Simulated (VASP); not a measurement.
# HfO2 in VASP: further runs

The runs below take HfO2 through single point, with PBE.

All numbers are computed with VASP 6.6.1; they aren't measurements. Logs are shortened: lines on timing, memory, paths and dates and some standing lists are left out, and cuts for length are marked.

### Step 1. The cell of the first run

The cell holds a slab with vacuum, 3 atoms: a = 3.232 Å, b = 3.232 Å, c = 29.276 Å, α = 90.00°, β = 90.00°, γ = 120.00°.

### Step 2. Single point, PBE

Contents of INCAR:

```
SYSTEM = HfO2
PREC = Accurate ; ENCUT = 520
EDIFF = 1E-6 ; ISMEAR = -1
SIGMA = 0.02 ; LREAL = .FALSE.
LASPH = .TRUE. ; NELM = 100
ALGO = Normal ; ISIF = 2
LWAVE = .FALSE. ; LCHARG = .TRUE.
LDIPOL = .TRUE. ; IDIPOL = 3
DIPOL = 0.5 0.5 0.307 ; GGA = PE
LELF = .TRUE. ; LVHAR = .TRUE.
LVACPOTAV = .TRUE. ; NBANDS = 18
```

Contents of KPOINTS:

```
Automatic mesh
0
G
  12 12 1
  0 0 0
```

Contents of POSCAR:

```
HfO2
1.0
    3.2321279696      0.0000000000      0.0000000000
   -1.6160639848      2.7991049299      0.0000000000
    0.0000000000      0.0000000000     29.2760023432
Hf O
1 2
Direct
    0.0000000000      0.0000000000      0.3074190217
    0.3333333333      0.6666666667      0.3401968248
    0.6666666667      0.3333333333      0.2746412186
```

Potentials or basis: VASP PAW PBE potentials, release 64 (Hf_pv, O).

Launch:

```console
$ cat potpaw_PBE.64/Hf_pv/POTCAR potpaw_PBE.64/O/POTCAR > POTCAR
$ mpirun -np 1 vasp_std > vasp.out
```

OUTCAR:

```text
SYSTEM = HfO2
   PREC = Accurate
   ENCUT = 520
   EDIFF = 1E-6
   ISMEAR = -1
   LREAL = .FALSE.
   LASPH = .TRUE.
   NELM = 100
   ISIF = 2
   GGA = PE

 ion  position               nearest neighbor table
   1  0.000  0.000  0.307-   3 2.10   2 2.10   3 2.10   2 2.10   3 2.10   2 2.10
   2  0.333  0.667  0.340-   1 2.10   1 2.10   1 2.10
   3  0.667  0.333  0.275-   1 2.10   1 2.10   1 2.10

  LATTYP: Found a hexagonal cell.
 ALAT       =     3.2321279696
 C/A-ratio  =     9.0578104019

  Lattice vectors:

 A1 = (   3.2321279696,   0.0000000000,   0.0000000000)
 A2 = (  -1.6160639848,   2.7991049299,   0.0000000000)
 A3 = (   0.0000000000,   0.0000000000,  29.2760023432)

Analysis of symmetry for initial positions (statically):
=====================================================================
 Subroutine PRICEL returns:
 Original cell was already a primitive cell.

 Routine SETGRP: Setting up the symmetry group for a
 hexagonal supercell.

 Subroutine GETGRP returns: Found 12 space group operations
 (whereof  6 operations were pure point group operations)
 out of a pool of 24 trial point group operations.

The static configuration has the point symmetry C_3v.
 The point group associated with its full space group is D_3d.

Analysis of symmetry for dynamics (positions and initial velocities):
=====================================================================
 Subroutine PRICEL returns:
 Original cell was already a primitive cell.

 Routine SETGRP: Setting up the symmetry group for a
 hexagonal supercell.

 Subroutine GETGRP returns: Found 12 space group operations
 (whereof  6 operations were pure point group operations)
 out of a pool of 24 trial point group operations.

The dynamic configuration has the point symmetry C_3v.
 The point group associated with its full space group is D_3d.

 Subroutine INISYM returns: Found 12 space group operations
 (whereof  6 operations are pure point group operations),
 and found     1 'primitive' translations

----------------------------------------------------------------------------------------

                                     Primitive cell

  volume of cell :     264.8619

  direct lattice vectors                    reciprocal lattice vectors
     3.232127970  0.000000000  0.000000000     0.309393690  0.178628530  0.000000000
    -1.616063985  2.799104930  0.000000000     0.000000000  0.357257061  0.000000000
[... 82 lines left out ...]
   LREAL  =      F    real-space projection
   EDIFFG = 0.1E-04   stopping-criterion for IOM
   NSW    =      0    number of steps for IOM
   IBRION =     -1    ionic relax: 0-MD 1-quasi-New 2-CG
   NFREE  =      0    steps in history (QN), initial steepest desc. (CG)
   ISIF   =      2    stress and relaxation
   ISYM   =      2    0-nonsym 1-usesym 2-fastsym
   POTIM  = 0.5000    time-step for ionic-motion
   TEBEG  =    0.0;   TEEND  =   0.0 temperature during run
   PSTRESS=    0.0 pullay stress
   NELECT =      22.0000    total number of electrons
   NUPDOWN=      -1.0000    fix difference up-down
   EMIN   =  10.00;   EMAX   =-10.00  energy-range for DOS
   EFERMI =   0.00;   METHOD = LEGACY
   ISMEAR =    -1;   SIGMA  =   0.02  broadening in eV -4-tet -1-fermi 0-gaus
   EFERMI_NEDOS =   21; number of points for ismear=-14 and -15
   IALGO  =     38    algorithm
   IMIX   =      4    mixing-type and parameters
     AMIX     =   0.40;   BMIX     =  1.00
     AMIX_MAG =   1.60;   BMIX_MAG =  1.00
  volume/ion in A,a.u.               =      88.29       595.79
  Fermi-wavevector in a.u.,A,eV,Ry     =   0.714292  1.349816  6.941873  0.510213
  Thomas-Fermi vector in A             =   1.802154
   LORBIT       =      0    0 simple, 1 ext, 2 COOP (PROOUT), +10 PAW based schemes
   GGA     = PE    functional components
   LHFCALC =     F    Hartree Fock is set to
   AEXX    =    0.0000 exact exchange contribution
   IVDW    =     0    specifies the selected vdW correction
   LEPSILON=     F    determine dielectric tensor
   LRPA    =     F    only Hartree local field effects (RPA)
 non-spin polarized calculation
  energy-cutoff  :      520.00
  volume of cell :      264.86
 maximum number of plane-waves:      7236
   NGX = 13   NGY = 13   NGZ =109

 dipolmoment           0.000000      0.000000     -0.000038 electrons x Angstroem

 number of electron      22.0000009 magnetization

 dipolmoment           0.000000      0.000000      0.000003 electrons x Angstroem

 Free energy of the ion-electron system (eV)
  ---------------------------------------------------
  ext. energy  EPLUGINS =         0.00000000
  ---------------------------------------------------
  free energy    TOTEN  =       -29.83703145 eV

  energy without entropy =      -29.83703145  energy(sigma->0) =      -29.83703145

 E-fermi :  -6.0594     XC(G=0):  -1.9161

 val. band max:       -6.4960332940   @ k =   0.1667   0.1667   0.0000
 cond. band min:      -1.5523664274   @ k =   0.5000   0.0000   0.0000
 fundamental gap:      4.9436668667
 Fermi energy:        -6.0593657065

 k-point     1 :       0.0000    0.0000    0.0000
  band No.  band energies     occupation
      1     -35.5163      2.00000
      2     -35.0336      2.00000
      3     -35.0336      2.00000
      4     -23.6300      2.00000
      5     -21.7047      2.00000
      6     -10.1267      2.00000
[... 376 lines left out ...]
      5     -22.2440      2.00000
      6      -9.4414      2.00000
[... 10 lines left out ...]
     17       5.5512      0.00000
     18       6.3782      0.00000

------------------------ aborting loop because EDIFF is reached ----------------------------------------

  FORCE on cell =-STRESS in cart. coord.  units (eV):
  Direction    XX          YY          ZZ          XY          YZ          ZX
  --------------------------------------------------------------------------------------
  -------------------------------------------------------------------------------------
  Total        0.4561579      0.4561579      0.2179762      0.0000000      0.0000000      0.0000000
  in kB        2.7593471      2.7593471      1.3185609      0.0000000      0.0000000      0.0000000
  external PRESSURE =       2.2790850 kB  Pullay stress =       0.0000000 kB

 VOLUME and BASIS-vectors are now :
 -----------------------------------------------------------------------------
  energy-cutoff  :      520.00
  volume of cell :      264.86
      direct lattice vectors                 reciprocal lattice vectors
     3.232127970  0.000000000  0.000000000     0.309393690  0.178628530  0.000000000
    -1.616063985  2.799104930  0.000000000     0.000000000  0.357257061  0.000000000
     0.000000000  0.000000000 29.276002343     0.000000000  0.000000000  0.034157669

 POSITION                                       TOTAL-FORCE (eV/Angst)
 -----------------------------------------------------------------------------------
      0.00000      0.00000      9.00000        -0.000000     -0.000000     -0.000000
     -0.00000      1.86607      9.95960         0.000000     -0.000000      0.138344
      1.61606      0.93303      8.04040        -0.000000      0.000000     -0.138344
 -----------------------------------------------------------------------------------
    total drift:                                0.000000      0.000000      0.000047

  FREE ENERGIE OF THE ION-ELECTRON SYSTEM (eV)
  ---------------------------------------------------
  free  energy   TOTEN  =       -29.8370314489 eV

  energy  without entropy=      -29.8370314489  energy(sigma->0) =      -29.83703145

 vacuum level on the upper side and lower side of the slab         1.371         1.371
```

OSZICAR:

```text
N       E                     dE             d eps       ncg     rms          rms(c)
DAV:   1     0.146329972340E+03    0.14633E+03   -0.10164E+04   836   0.897E+02
DAV:   2    -0.147738475796E+02   -0.16110E+03   -0.15344E+03   952   0.208E+02
DAV:   3    -0.350630816077E+02   -0.20289E+02   -0.20223E+02   844   0.782E+01
[... 15 lines left out ...]
DAV:  19    -0.298370146636E+02   -0.10601E-04   -0.19086E-07   844   0.172E-03    0.641E-04
DAV:  20    -0.298370260342E+02   -0.11371E-04   -0.39181E-07   718   0.185E-03    0.113E-03
DAV:  21    -0.298370292801E+02   -0.32460E-05   -0.10867E-07   782   0.101E-03    0.551E-04
DAV:  22    -0.298370307436E+02   -0.14635E-05   -0.82371E-09   770   0.399E-04    0.159E-04
DAV:  23    -0.298370314489E+02   -0.70530E-06   -0.32957E-09   694   0.259E-04
   1 F= -.29837031E+02 E0= -.29837031E+02  d E =-.160910E-10
```

stdout:

```text
POSCAR found type information on POSCAR HfO
 POSCAR found :  2 types and       3 ions
 scaLAPACK will be used
 LDA part: xc-table for (Slater+PW92), standard interpolation
 POSCAR, INCAR and KPOINTS ok, starting setup
 FFT: planning ... GRIDC
 FFT: planning ... GRID_SOFT
 FFT: planning ... GRID
 WAVECAR not read
 entering main loop
 -----------------------------------------------------------------------------
|                                                                             |
|           W    W    AA    RRRRR   N    N  II  N    N   GGGG   !!!           |
|           W    W   A  A   R    R  NN   N  II  NN   N  G    G  !!!           |
|           W    W  A    A  R    R  N N  N  II  N N  N  G       !!!           |
|           W WW W  AAAAAA  RRRRR   N  N N  II  N  N N  G  GGG   !            |
|           WW  WW  A    A  R   R   N   NN  II  N   NN  G    G                |
|           W    W  A    A  R    R  N    N  II  N    N   GGGG   !!!           |
|                                                                             |
|     Did not find any points to average over, which means that no vacuum     |
|     field-free region was found. Please increase the size of  your cell     |
|     in the dimension of the dipole correction to obtain accurate            |
|     workfunction values.                                                    |
|                                                                             |
 -----------------------------------------------------------------------------
```

Run time: 94 s. Hardware: 1 thread of Intel Xeon Platinum 8488C (Sapphire Rapids), shared host; peak memory 0.38 GiB.

Results:

```yaml
Free_energy: -29.8370 eV
Largest_force: 0.138 eV/Å
Band_gap_on_the_k_mesh: 4.94 eV (least direct gap 5.18 eV)
```

Forces in eV/Å, atoms in the order of the input:
```
Hf   0.000  0.000  0.000
O    0.000  0.000  0.138
O    0.000  0.000 -0.138
```

Caveat: spin-orbit coupling is left out, which moves the levels of the heavy elements.

### Step 3. Single point, PBE (strain +0.5%)

Contents of INCAR:

```
SYSTEM = HfO2
PREC = Accurate
ENCUT = 520
EDIFF = 1E-6
ISMEAR = -1
SIGMA = 0.02
LREAL = .FALSE.
LASPH = .TRUE.
NELM = 100
ALGO = Normal
ISIF = 2
LWAVE = .FALSE.
LCHARG = .FALSE.
LDIPOL = .TRUE.
IDIPOL = 3
DIPOL = 0.5 0.5 0.307
GGA = PE
NBANDS = 18
```

KPOINTS is that of step 2.

Contents of POSCAR:

```
HfO2
1.0
    3.2482886094      0.0000000000      0.0000000000
   -1.6241443047      2.8131004546      0.0000000000
    0.0000000000      0.0000000000     29.2760023432
Hf O
1 2
Direct
    0.0000000000      0.0000000000      0.3074190217
    0.3333333333      0.6666666667      0.3399419250
    0.6666666667      0.3333333333      0.2748961184
```

Potentials or basis: VASP PAW PBE potentials, release 64 (Hf_pv, O).

Launch:

```console
$ cat potpaw_PBE.64/Hf_pv/POTCAR potpaw_PBE.64/O/POTCAR > POTCAR
$ mpirun -np 1 vasp_std > vasp.out
```

OUTCAR:

```text
SYSTEM = HfO2
   PREC = Accurate
   ENCUT = 520
   EDIFF = 1E-6
   ISMEAR = -1
   LREAL = .FALSE.
   LASPH = .TRUE.
   NELM = 100
   ISIF = 2
   GGA = PE

 ion  position               nearest neighbor table
   1  0.000  0.000  0.307-   2 2.10   3 2.10   3 2.10   2 2.10   3 2.10   2 2.10
   2  0.333  0.667  0.340-   1 2.10   1 2.10   1 2.10
   3  0.667  0.333  0.275-   1 2.10   1 2.10   1 2.10

  LATTYP: Found a hexagonal cell.
 ALAT       =     3.2482886094
 C/A-ratio  =     9.0127466687

  Lattice vectors:

 A1 = (   3.2482886094,   0.0000000000,   0.0000000000)
 A2 = (  -1.6241443047,   2.8131004546,   0.0000000000)
 A3 = (   0.0000000000,   0.0000000000,  29.2760023432)

Analysis of symmetry for initial positions (statically):
=====================================================================
 Subroutine PRICEL returns:
 Original cell was already a primitive cell.

 Routine SETGRP: Setting up the symmetry group for a
 hexagonal supercell.

 Subroutine GETGRP returns: Found 12 space group operations
 (whereof  6 operations were pure point group operations)
 out of a pool of 24 trial point group operations.
[... 168 lines left out ...]
 fundamental gap:      4.9407515897
 Fermi energy:        -5.9523842368

 k-point     1 :       0.0000    0.0000    0.0000
  band No.  band energies     occupation
      1     -35.5307      2.00000
      2     -35.0560      2.00000
      3     -35.0560      2.00000
      4     -23.5790      2.00000
      5     -21.6679      2.00000
      6     -10.1009      2.00000
[... 376 lines left out ...]
      5     -22.2053      2.00000
      6      -9.4228      2.00000
[... 10 lines left out ...]
     17       5.4664      0.00000
     18       6.3048      0.00000

------------------------ aborting loop because EDIFF is reached ----------------------------------------

 vacuum level on the upper side and lower side of the slab       (xc-potential included)        -0.007        -0.007

  FORCE on cell =-STRESS in cart. coord.  units (eV):
  Direction    XX          YY          ZZ          XY          YZ          ZX
  --------------------------------------------------------------------------------------
  -------------------------------------------------------------------------------------
  Total       -0.1293201     -0.1293201      0.2093360      0.0000000      0.0000000      0.0000000
  in kB       -0.7745063     -0.7745063      1.2537265      0.0000000      0.0000000      0.0000000
  external PRESSURE =      -0.0984287 kB  Pullay stress =       0.0000000 kB

 VOLUME and BASIS-vectors are now :
 -----------------------------------------------------------------------------
  energy-cutoff  :      520.00
  volume of cell :      267.52
      direct lattice vectors                 reciprocal lattice vectors
     3.248288609  0.000000000  0.000000000     0.307854418  0.177739831  0.000000000
    -1.624144305  2.813100455  0.000000000     0.000000000  0.355479662  0.000000000
     0.000000000  0.000000000 29.276002343     0.000000000  0.000000000  0.034157669

 POSITION                                       TOTAL-FORCE (eV/Angst)
 -----------------------------------------------------------------------------------
      0.00000      0.00000      9.00000         0.000000      0.000000      0.000000
     -0.00000      1.87540      9.95214        -0.000000      0.000000      0.134887
      1.62414      0.93770      8.04786         0.000000     -0.000000     -0.134887
 -----------------------------------------------------------------------------------
    total drift:                                0.000000      0.000000      0.000095

  FREE ENERGIE OF THE ION-ELECTRON SYSTEM (eV)
  ---------------------------------------------------
  free  energy   TOTEN  =       -29.8370902644 eV

  energy  without entropy=      -29.8370902644  energy(sigma->0) =      -29.83709026

 vacuum level on the upper side and lower side of the slab         1.349         1.349
```

It took 96 s on 1 thread of Intel Xeon Platinum 8488C (Sapphire Rapids), shared host; peak memory 0.38 GiB.

Results:

| Property | Result |
| --- | --- |
| Free energy | -29.8371 eV |
| Largest force | 0.135 eV/Å |
| Band gap on the k mesh | 4.94 eV (least direct gap 5.17 eV) |

Forces on the atoms (eV/Å):
```
Hf   0.000  0.000  0.000
O    0.000  0.000  0.135
O    0.000  0.000 -0.135
```

Caveat: the cell differs from its parent crystal (strain +0.5%); spin-orbit coupling is left out, which moves the levels of the heavy elements.

### Step 4. Single point, PBE (strain +1.5%)

Contents of INCAR:

```
PREC     = Accurate       # precision mode
ENCUT    = 520            # plane-wave cutoff, eV
EDIFF    = 1E-6           # SCF threshold, eV
ISMEAR   = -1             # smearing method
SIGMA    = 0.02           # smearing width, eV
LREAL    = False          # projectors in reciprocal space
LASPH    = True           # aspherical terms in the spheres
NELM     = 100            # most SCF steps
ALGO     = Normal         # electronic algorithm
ISIF     = 2              # what is computed and relaxed
LWAVE    = False          # write WAVECAR
LCHARG   = False          # write CHGCAR
LDIPOL   = True         
IDIPOL   = 3            
DIPOL    = 0.5 0.5 0.307
GGA      = PE             # functional
NBANDS   = 18             # bands
```

Contents of KPOINTS:

```
Automatic mesh
0
Gamma
  12 12 1
```

Contents of POSCAR:

```
HfO2
1.0
    3.2806098891      0.0000000000      0.0000000000
   -1.6403049446      2.8410915039      0.0000000000
    0.0000000000      0.0000000000     29.2760023432
Hf O
1 2
Direct
    0.0000000000      0.0000000000      0.3074190217
    0.3333333333      0.6666666667      0.3394338711
    0.6666666667      0.3333333333      0.2754041723
```

Launch:

```console
$ cat potpaw_PBE.64/Hf_pv/POTCAR potpaw_PBE.64/O/POTCAR > POTCAR
$ mpirun -np 1 vasp_std > vasp.out
```

Wall time 98 s (1 thread of Intel Xeon Platinum 8488C (Sapphire Rapids), shared host); peak memory 0.39 GiB.

It converged, with:

```
Free energy            : -29.8202 eV
Largest force          : 0.128 eV/Å
Band gap on the k mesh : 4.86 eV (least direct gap 5.13 eV)
```

Forces on the atoms (eV/Å):
```
Hf   0.000  0.000  0.000
O    0.000  0.000  0.128
O    0.000  0.000 -0.128
```

Levels at points of the mesh, in eV from the valence-band top:
```tsv
k point	band 7	band 8	band 9	band 10	band 11	band 12	band 13	band 14	band 15	band 16
(0.00, 0.00, 0.00)	-3.66	-3.09	-0.65	-0.26	-0.26	5.07	5.07	5.31	7.16	7.38
(0.50, 0.00, 0.00)	-2.51	-1.83	-1.18	-1.07	-0.37	4.92	5.76	6.90	9.51	10.62
```

Caveat: the cell differs from its parent crystal (strain +1.5%); spin-orbit coupling is left out, which moves the levels of the heavy elements.

### Step 5. Summary

| cell | gap on the mesh (eV) | largest force (eV/Å) |
| --- | --- | --- |
| a = 3.232, b = 3.232, c = 29.276 Å, angles 90.0, 90.0, 120.0°, 3 atoms, atomic positions A | 4.94 | 0.14 |
| a = 3.248, b = 3.248, c = 29.276 Å, angles 90.0, 90.0, 120.0°, 3 atoms, atomic positions B | 4.94 | 0.13 |
| a = 3.281, b = 3.281, c = 29.276 Å, angles 90.0, 90.0, 120.0°, 3 atoms, atomic positions C | 4.86 | 0.13 |

Alike in all rows: task single point; level PBE; potentials or basis VASP PAW PBE potentials, release 64 (Hf_pv, O); no spin polarisation; k mesh 12 × 12 × 1; cutoff (eV) 520; smearing fermi-dirac 0.02 eV.

Caveats: spin-orbit coupling is left out, which moves the levels of the heavy elements.

Total energies depend on the potentials used, so only differences within one code and one set of settings carry meaning.
